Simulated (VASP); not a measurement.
# Cu in VASP: single point with PBE

Aim: the single point of Cu with PBE.

Program: VASP 6.6.1. These are calculated values, not measurements. Logs are shortened: lines on timing, memory, paths and dates and some standing lists are left out, and cuts for length are marked.

## Step 1: The cell of the first run

The cell holds a sublattice, 1 atom: a = 3.702 Å, b = 3.702 Å, c = 3.702 Å, α = 90.00°, β = 90.00°, γ = 90.00°.

## Step 2: Single point, PBE, collinear spin

Contents of INCAR:

```
SYSTEM = Cu
  PREC = Accurate
  ENCUT = 520
  EDIFF = 1E-6
  ISMEAR = 0
  SIGMA = 0.1
  LREAL = .False.
  LASPH = .True.
  NELM = 200
  ALGO = Normal
  ISIF = 2
  LWAVE = .False.
  LCHARG = .False.
  ISPIN = 2
  MAGMOM = 1
  LORBIT = 11
  LMAXMIX = 4
  GGA = PE
  NBANDS = 16
  GGA_COMPAT = .False.
```

Contents of KPOINTS:

```
Automatic mesh
0
Gamma
  8 8 8
  0 0 0
```

Contents of POSCAR:

```
Cu
1.0
    3.7021274633      0.0000000000      0.0000000000
    0.0000000000      3.7021274633      0.0000000000
    0.0000000000      0.0000000000      3.7021274633
Cu
1
Direct
    0.0000000000      0.0000000000      0.0000000000
```

Potentials or basis: VASP PAW PBE potentials, release 64 (Cu).

Command:

```sh
$ cat potpaw_PBE.64/Cu/POTCAR > POTCAR
$ mpirun -np 1 vasp_std > vasp.out
```

OUTCAR:

```text
SYSTEM = Cu
   PREC = Accurate
   ENCUT = 520
   EDIFF = 1E-6
   ISMEAR = 0
   LREAL = .False.
   LASPH = .True.
   NELM = 200
   ISIF = 2
   ISPIN = 2
   LORBIT = 11
   GGA = PE

 ion  position               nearest neighbor table
   1  0.000  0.000  0.000-

  LATTYP: Found a simple cubic cell.
 ALAT       =     3.7021274633

  Lattice vectors:

 A1 = (   3.7021274633,   0.0000000000,   0.0000000000)
 A2 = (   0.0000000000,   3.7021274633,   0.0000000000)
 A3 = (   0.0000000000,   0.0000000000,   3.7021274633)

Analysis of symmetry for initial positions (statically):
=====================================================================
 Subroutine PRICEL returns:
 Original cell was already a primitive cell.

 Routine SETGRP: Setting up the symmetry group for a
 simple cubic supercell.

 Subroutine GETGRP returns: Found 48 space group operations
 (whereof 48 operations were pure point group operations)
 out of a pool of 48 trial point group operations.

The static configuration has the point symmetry O_h .

Analysis of symmetry for dynamics (positions and initial velocities):
=====================================================================
 Subroutine PRICEL returns:
 Original cell was already a primitive cell.

 Routine SETGRP: Setting up the symmetry group for a
 simple cubic supercell.

 Subroutine GETGRP returns: Found 48 space group operations
 (whereof 48 operations were pure point group operations)
 out of a pool of 48 trial point group operations.

The dynamic configuration has the point symmetry O_h .

Analysis of structural, dynamic, and magnetic symmetry:
=====================================================================
 Subroutine PRICEL returns:
 Original cell was already a primitive cell.

 Routine SETGRP: Setting up the symmetry group for a
 simple cubic supercell.

 Subroutine GETGRP returns: Found 48 space group operations
 (whereof 48 operations were pure point group operations)
 out of a pool of 48 trial point group operations.

The overall configuration has the point symmetry O_h .

 Subroutine INISYM returns: Found 48 space group operations
 (whereof 48 operations are pure point group operations),
 and found     1 'primitive' translations

----------------------------------------------------------------------------------------

                                     Primitive cell

  volume of cell :      50.7404

  direct lattice vectors                    reciprocal lattice vectors
     3.702127463  0.000000000  0.000000000     0.270114957  0.000000000  0.000000000
     0.000000000  3.702127463  0.000000000     0.000000000  0.270114957  0.000000000
     0.000000000  0.000000000  3.702127463     0.000000000  0.000000000  0.270114957

  length of vectors
     3.702127463  3.702127463  3.702127463     0.270114957  0.270114957  0.270114957

  position of ions in fractional coordinates (direct lattice)
     0.000000000  0.000000000  0.000000000

  ion indices of the primitive-cell ions
   primitive index   ion index
                 1           1

----------------------------------------------------------------------------------------

 KPOINTS: Automatic mesh

Automatic generation of k-mesh.
 Grid dimensions read from file:
 generate k-points for:    8    8    8

 Generating k-lattice:

  Cartesian coordinates                     Fractional coordinates (reciprocal lattice)
     0.033764370  0.000000000  0.000000000     0.125000000  0.000000000  0.000000000
     0.000000000  0.033764370  0.000000000     0.000000000  0.125000000  0.000000000
     0.000000000  0.000000000  0.033764370     0.000000000  0.000000000  0.125000000

  Length of vectors
     0.033764370  0.033764370  0.033764370

  Shift w.r.t. Gamma in fractional coordinates (k-lattice)
     0.000000000  0.000000000  0.000000000

 Subroutine IBZKPT returns following result:
 ===========================================

 Found     35 irreducible k-points:

 Following reciprocal coordinates:
            Coordinates               Weight
  0.000000  0.000000  0.000000      1.000000
  0.125000  0.000000  0.000000      6.000000
  0.250000  0.000000  0.000000      6.000000
  0.375000  0.000000  0.000000      6.000000
  0.500000  0.000000  0.000000      3.000000
  0.125000  0.125000  0.000000     12.000000
[... 16 lines left out ...]
  0.375000  0.375000  0.125000     24.000000
  0.500000  0.375000  0.125000     24.000000
 [... further k-points ...]
   k-points           NKPTS =     35   k-points in BZ     NKDIM =     35   number of bands    NBANDS=     16
   number of dos      NEDOS =    301   number of ions     NIONS =      1
   total plane-waves  NPLWV =  21952
   dimension x,y,z NGX =    28 NGY =   28 NGZ =   28
   dimension x,y,z NGXF=    56 NGYF=   56 NGZF=   56
   ions per type =               1
   NGX,Y,Z   is equivalent  to a cutoff of  12.57, 12.57, 12.57 a.u.
   NGXF,Y,Z  is equivalent  to a cutoff of  25.15, 25.15, 25.15 a.u.
 SYSTEM =  Cu
   PREC   = accura    normal or accurate (medium, high low for compatibility)
   ISTART =      0    job   : 0-new  1-cont  2-samecut
   ICHARG =      2    charge: 1-file 2-atom 10-const
   ISPIN  =      2    spin polarized calculation?
   LNONCOLLINEAR =      F non collinear calculations
   LSORBIT =      F    spin-orbit coupling
   LASPH  =      T    aspherical Exc in radial PAW
   ENCUT  =  520.0 eV  38.22 Ry    6.18 a.u.   6.88  6.88  6.88*2*pi/ulx,y,z
   NELM   =    200;   NELMIN=  2; NELMDL= -5     # of ELM steps
   EDIFF  = 0.1E-05   stopping-criterion for ELM
   LREAL  =      F    real-space projection
   EDIFFG = 0.1E-04   stopping-criterion for IOM
   NSW    =      0    number of steps for IOM
   IBRION =     -1    ionic relax: 0-MD 1-quasi-New 2-CG
   NFREE  =      0    steps in history (QN), initial steepest desc. (CG)
   ISIF   =      2    stress and relaxation
   ISYM   =      2    0-nonsym 1-usesym 2-fastsym
   POTIM  = 0.5000    time-step for ionic-motion
   TEBEG  =    0.0;   TEEND  =   0.0 temperature during run
   PSTRESS=    0.0 pullay stress
   NELECT =      11.0000    total number of electrons
   NUPDOWN=      -1.0000    fix difference up-down
   EMIN   =  10.00;   EMAX   =-10.00  energy-range for DOS
   EFERMI =   0.00;   METHOD = LEGACY
   ISMEAR =     0;   SIGMA  =   0.10  broadening in eV -4-tet -1-fermi 0-gaus
   EFERMI_NEDOS =   21; number of points for ismear=-14 and -15
   IALGO  =     38    algorithm
   IMIX   =      4    mixing-type and parameters
     AMIX     =   0.40;   BMIX     =  1.00
     AMIX_MAG =   1.60;   BMIX_MAG =  1.00
  volume/ion in A,a.u.               =      50.74       342.41
  Fermi-wavevector in a.u.,A,eV,Ry     =   0.983455  1.858460 13.159326  0.967183
  Thomas-Fermi vector in A             =   2.114614
   LORBIT       =     11    0 simple, 1 ext, 2 COOP (PROOUT), +10 PAW based schemes
   GGA     = PE    functional components
   LHFCALC =     F    Hartree Fock is set to
   AEXX    =    0.0000 exact exchange contribution
   IVDW    =     0    specifies the selected vdW correction
   LEPSILON=     F    determine dielectric tensor
   LRPA    =     F    only Hartree local field effects (RPA)
 spin polarized calculation
 Gauss-broadening in eV      SIGMA  =   0.10
  energy-cutoff  :      520.00
  volume of cell :       50.74
 maximum number of plane-waves:      1406
 NGX is ok and might be reduce to    28
   NGX = 13   NGY = 13   NGZ = 13

 number of electron      11.0000034 magnetization      -0.0005177

 number of electron      11.0000034 magnetization       0.0000611

 Free energy of the ion-electron system (eV)
  ---------------------------------------------------
  ext. energy  EPLUGINS =         0.00000000
  ---------------------------------------------------
  free energy    TOTEN  =        -1.13157333 eV

  energy without entropy =       -1.12831564  energy(sigma->0) =       -1.12994449

 E-fermi :  -1.8451     XC(G=0):  -6.1505

 val. band max:       -1.8975299259   @ k =   0.5000   0.0000   0.0000
 cond. band min:      -1.8210368729   @ k =   0.5000   0.1250   0.0000
 fundamental gap:      0.0764930530
 Fermi energy:        -1.8450546657

 spin component 1

 k-point     1 :       0.0000    0.0000    0.0000
  band No.  band energies     occupation
      1      -4.2659      1.00000
      2      -2.8944      1.00000
      3      -2.8944      1.00000
      4      -2.5864      1.00000
      5      -2.5864      1.00000
      6      -2.5864      1.00000
[... 8 lines left out ...]
     15      17.7212      0.00000
     16      18.6470      0.00000
[... 419 lines left out ...]
 k-point    24 :       0.5000    0.3750    0.1250
  band No.  band energies     occupation
      1      -2.8344      1.00000
      2      -2.8121      1.00000
      3      -2.6865      1.00000
      4      -2.6712      1.00000
      5      -2.5574      1.00000
      6      -0.7476      0.00000
[... 8 lines left out ...]
     15      15.7408      0.00000
     16      17.2056      0.00000

 [... further k-points ...]

 spin component 2

 k-point     1 :       0.0000    0.0000    0.0000
  band No.  band energies     occupation
      1      -4.2659      1.00000
      2      -2.8942      1.00000
      3      -2.8942      1.00000
      4      -2.5862      1.00000
      5      -2.5862      1.00000
      6      -2.5862      1.00000
[... 8 lines left out ...]
     15      17.7210      0.00000
     16      18.6468      0.00000
[... 419 lines left out ...]
 k-point    24 :       0.5000    0.3750    0.1250
  band No.  band energies     occupation
      1      -2.8342      1.00000
      2      -2.8119      1.00000
      3      -2.6863      1.00000
      4      -2.6710      1.00000
      5      -2.5573      1.00000
      6      -0.7476      0.00000
[... 8 lines left out ...]
     15      15.7406      0.00000
     16      17.2055      0.00000

 [... further k-points ...]

------------------------ aborting loop because EDIFF is reached ----------------------------------------

  FORCE on cell =-STRESS in cart. coord.  units (eV):
  Direction    XX          YY          ZZ          XY          YZ          ZX
  --------------------------------------------------------------------------------------
  -------------------------------------------------------------------------------------
  Total       -1.4894609     -1.4894609     -1.4894609     -0.0000000     -0.0000000     -0.0000000
  in kB      -47.0311496    -47.0311496    -47.0311496     -0.0000000     -0.0000000     -0.0000000
  external PRESSURE =     -47.0311496 kB  Pullay stress =       0.0000000 kB

 VOLUME and BASIS-vectors are now :
 -----------------------------------------------------------------------------
  energy-cutoff  :      520.00
  volume of cell :       50.74
      direct lattice vectors                 reciprocal lattice vectors
     3.702127463  0.000000000  0.000000000     0.270114957  0.000000000  0.000000000
     0.000000000  3.702127463  0.000000000     0.000000000  0.270114957  0.000000000
     0.000000000  0.000000000  3.702127463     0.000000000  0.000000000  0.270114957

 POSITION                                       TOTAL-FORCE (eV/Angst)
 -----------------------------------------------------------------------------------
      0.00000      0.00000      0.00000         0.000000      0.000000      0.000000
 -----------------------------------------------------------------------------------
    total drift:                               -0.000000     -0.000000     -0.000000

  FREE ENERGIE OF THE ION-ELECTRON SYSTEM (eV)
  ---------------------------------------------------
  free  energy   TOTEN  =        -1.1315733339 eV

  energy  without entropy=       -1.1283156413  energy(sigma->0) =       -1.12994449

 total charge

# of ion       s       p       d       tot
------------------------------------------
    1        0.316   0.019   9.356   9.691

 magnetization (x)

# of ion       s       p       d       tot
------------------------------------------
    1        0.000  -0.000   0.000   0.000
```

Run time: 45 s. Hardware: 1 thread of Intel Xeon Platinum 8259CL at 2.50GHz (Skylake/Cascade Lake), shared host; peak memory 0.19 GiB.

What came out:

```yaml
Free_energy: -1.1316 eV
Pressure: -4.7 GPa
Net_moment: 0.00 μB per cell
Valence_electrons_inside_the_program's_atomic_spheres: Cu 9.69
```

Levels at points of the mesh, in eV from the Fermi level:
Spin up:
```csv
k point,band 1,band 2,band 3,band 4,band 5,band 6,band 7,band 8,band 9,band 10
"(0.00, 0.00, 0.00)",-2.42,-1.05,-1.05,-0.74,-0.74,-0.74,8.18,8.18,8.18,9.99
"(0.50, 0.00, 0.00)",-1.24,-1.02,-0.83,-0.83,-0.73,-0.05,1.60,9.70,9.70,12.42
"(0.50, 0.50, 0.00)",-1.02,-1.01,-0.81,-0.81,-0.67,1.53,3.38,3.38,6.34,11.12
"(0.50, 0.50, 0.50)",-0.97,-0.97,-0.97,-0.67,-0.67,3.34,5.01,5.01,5.01,8.55
```
Spin down:
| k point | band 3 | band 4 | band 5 | band 6 | band 7 | band 8 |
| --- | --- | --- | --- | --- | --- | --- |
| (0.00, 0.00, 0.00) | -1.05 | -0.74 | -0.74 | -0.74 | 8.18 | 8.18 |
| (0.50, 0.00, 0.00) | -0.83 | -0.83 | -0.73 | -0.05 | 1.60 | 9.70 |
| (0.50, 0.50, 0.00) | -0.81 | -0.81 | -0.67 | 1.53 | 3.38 | 3.38 |
| (0.50, 0.50, 0.50) | -0.97 | -0.67 | -0.67 | 3.34 | 5.01 | 5.01 |
